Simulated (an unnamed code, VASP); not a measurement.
# B2Te: VASP beside the unnamed code

```
B Te
1.0
     0.00000    3.44959    3.44959
     3.44959    0.00000    3.44959
     3.44959    3.44959    0.00000
B Te
4 2
Direct
  0.62500 0.62500 0.62500
  0.12500 0.62500 0.62500
  0.62500 0.62500 0.12500
  0.62500 0.12500 0.62500
  0.00000 0.00000 0.00000
  0.25000 0.25000 0.25000
```

Alike in both runs: functional PBE; k mesh 4 × 4 × 4; occupations gaussian, width 0.1 eV; no spin polarisation.

The unnamed code relaxed the structure, and its values are those at the end. VASP's run is a single point on that final structure, the one shown.

```csv
,VASP,unnamed code
version,VASP 6.6.1,unnamed code
potentials or method,"VASP PAW PBE potentials, release 64 (B, Te)","scalar-relativistic, plane waves, PAW"
plane-wave cutoff (eV),500,420
valence electrons in the cell,24,44
```

The unnamed code gave:

```
gap on the k mesh at the Fermi level (eV) : none
pressure (GPa)                            : 0.0
```

**Question.** What did VASP give for the same quantities?

**Answer.** gap on the k mesh at the Fermi level (eV): none; pressure (GPa): -0.2.

A gap of «none» marks a metal or a gap that the smearing closes. The functional is the same, so the differences come from potentials, cutoffs and numerics. VASP's potentials hold 24 valence electrons a cell and the unnamed code's 44, so a difference there can come from the potentials and not from the codes.

The k mesh is coarse, so the values compare programs but aren't converged. Spin-orbit coupling is off throughout.

Time and hardware:

- unnamed code: 9.4 s of wall time on 1 thread of an Intel Xeon Platinum 8259CL (Skylake/Cascade Lake), started by `dft run input.yaml --threads 1 --pin off --max-ram 2560MiB --backend cpu --events-out ev --progress --plain --runs-dir out`.

Each run was timed once on a shared host, so it is rough. The unnamed code's time covers its whole relaxation, of 5 steps. The unnamed code was a development build. These times show the scale of the cost.
